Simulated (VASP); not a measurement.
Set up this calculation in VASP 6.6.1, as the native input.

| Item | Value |
| --- | --- |
| Task | single point |
| Functional | PBE |
| Potentials or basis | VASP PAW PBE potentials, release 64 (Ge_d, Br) |
| Cutoff | 520 eV |
| k mesh | 8 × 8 × 1 |
| Occupations | gaussian, width 0.1 eV |
| Spin | no spin polarisation |
| Dipole correction | yes |
| Further INCAR settings | ALGO = Normal; EDIFF = 1e-06; NBANDS = 29 |

The structure of GeBr4 lies in POSCAR:

```
GeBr4
1.0
    5.3218590957      0.0000000000      0.0000000000
    0.0000000000      5.3218590957      0.0000000000
    0.0000000000      0.0000000000     33.8374384000
Ge Br
1 4
Direct
    0.0000000000      0.0000000000      0.2955306451
    0.0000000000      0.0000000000      0.2256824273
    0.0000000000      0.0000000000      0.3653788629
    0.0000000000      0.5000000000      0.2955306451
    0.5000000000      0.0000000000      0.2955306451
```

One way to write it, as run:

INCAR

```
PREC = Accurate
ENCUT = 520
EDIFF = 1E-6
ISMEAR = 0
SIGMA = 0.1
LREAL = F
LASPH = T
NELM = 100
ALGO = Normal
ISIF = 2
LWAVE = F
LCHARG = F
LDIPOL = T
IDIPOL = 3
DIPOL = 0.5 0.5 0.296
GGA = PE
NBANDS = 29
```

KPOINTS

```
Automatic mesh
0
Gamma
  8 8 1
```

Potentials or basis: VASP PAW PBE potentials, release 64 (Ge_d, Br).

The run is started by

```bash
$ cat potpaw_PBE.64/Ge_d/POTCAR potpaw_PBE.64/Br/POTCAR > POTCAR
$ mpirun -np 1 vasp_std > vasp.out
```

It gave:

```yaml
Largest_force: 0.004 eV/Å
Band_gap_on_the_k_mesh: zero (band 21 reaches -5.36 eV, above the bottom of band 22 at -5.42 eV)
```

Wall time 12 min on 1 thread of Intel(R) Xeon(R) 6975P-C (Granite Rapids) (shared host), peak memory 0.97 GiB.
